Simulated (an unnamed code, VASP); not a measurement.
## C: VASP beside the unnamed code

```xyz
2
Lattice="2.1078 0.0000 0.0000 -1.0539 1.8254 0.0000 0.0000 0.0000 3.7017" Properties=species:S:1:pos:R:3 pbc="T T T"
C     0.0000    1.2169    0.9254
C     1.0539    0.6085    2.7762
```

Alike in both runs: task relaxation of cell and atoms; functional r2SCAN; k mesh 30 × 30 × 16; occupations gaussian, width 0.1 eV; no spin polarisation.

|  | VASP | unnamed code |
| --- | --- | --- |
| version | VASP 6.6.1 | unnamed code |
| potentials or method | VASP PAW PBE potentials, release 64 (C) | scalar-relativistic, plane waves, PAW |
| plane-wave cutoff (eV) | 600 | 500 |
| valence electrons in the cell | 8 | 8 |

The unnamed code gave:

| Quantity | Value |
| --- | --- |
| gap on the k mesh at the Fermi level, each at its own relaxed structure (eV) | none |
| relaxed volume (Å³/atom) | 8.25 |
| relaxed length of the cell vector where the two differ most in proportion (Å) | 6.523 |

**Question.** What did VASP give for the same quantities?

**Answer.** gap on the k mesh at the Fermi level, each at its own relaxed structure (eV): none; relaxed volume (Å³/atom): 7.04; relaxed length of the cell vector where the two differ most in proportion (Å): 5.579.

VASP's potentials were made for PBE, not for r2SCAN. A gap of «none» marks a metal or a gap that the smearing closes. One of these differences is far larger than is usual between the two programs; its cause wasn't traced.
